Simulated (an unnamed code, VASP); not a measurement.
## Al2O3 in VASP and in the unnamed code

```
CELL_PARAMETERS angstrom
4.78122 0.00000 0.00000
-2.39061 4.14066 0.00000
0.00000 0.00000 26.52939
ATOMIC_POSITIONS crystal
Al 0.33333 0.66667 0.29103
Al 0.00000 0.00000 0.32831
Al 0.66667 0.33333 0.33837
Al 0.33333 0.66667 0.41002
Al 0.00000 0.00000 0.42682
Al 0.66667 0.33333 0.49012
Al 0.33333 0.66667 0.50988
Al 0.00000 0.00000 0.57318
Al 0.66667 0.33333 0.58998
Al 0.33333 0.66667 0.66163
Al 0.00000 0.00000 0.67169
Al 0.66667 0.33333 0.70897
O 0.68263 0.02607 0.29506
O 0.97393 0.65656 0.29506
O 0.34344 0.31737 0.29506
O 0.00071 0.31190 0.37658
O 0.68810 0.68880 0.37658
O 0.31120 0.99929 0.37658
O 0.33191 0.35941 0.45910
O 0.64059 0.97250 0.45910
O 0.02750 0.66809 0.45910
O 0.66809 0.64059 0.54090
O 0.35941 0.02750 0.54090
O 0.97250 0.33191 0.54090
O 0.99929 0.68810 0.62342
O 0.31190 0.31120 0.62342
O 0.68880 0.00071 0.62342
O 0.31737 0.97393 0.70494
O 0.02607 0.34344 0.70494
O 0.65656 0.68263 0.70494
```

Alike in both runs: functional PBE; dispersion D3(BJ); k mesh 4 × 4 × 1; occupations gaussian, width 0.03 eV; no spin polarisation.

The unnamed code relaxed the structure, and its values are those at the end. VASP's run is a single point on that final structure, the one shown.

|  | VASP | unnamed code |
| --- | --- | --- |
| version | VASP 6.6.1 | unnamed code |
| potentials or method | VASP PAW PBE potentials, release 64 (Al, O) | scalar-relativistic, plane waves, PAW |
| plane-wave cutoff (eV) | 520 | 420 |
| valence electrons in the cell | 144 | 144 |

VASP gave:

```
gap on the k mesh at the Fermi level (eV) : 4.85
least direct gap on the mesh (eV)         : 4.85
rms of the force components (eV/Å)        : 0.016
```

Question: Which values does the unnamed code return?

Answer: gap on the k mesh at the Fermi level (eV): 4.85; least direct gap on the mesh (eV): 4.85; rms of the force components (eV/Å): 0.011.

The unnamed code's warnings: structure snapped to symmetry.

Cost of the runs:

- unnamed code: 43 s of wall time on 4 threads of an Arm Neoverse V2, started by `dft run input.yaml --threads 4 --pin off --max-ram 12288MiB --backend cpu --events-out ev --progress --plain --runs-dir out`.

Each run was timed once on a shared host, so it is rough. The unnamed code's time covers its whole relaxation, of 7 steps. The unnamed code was a development build. These times show the scale of the cost.
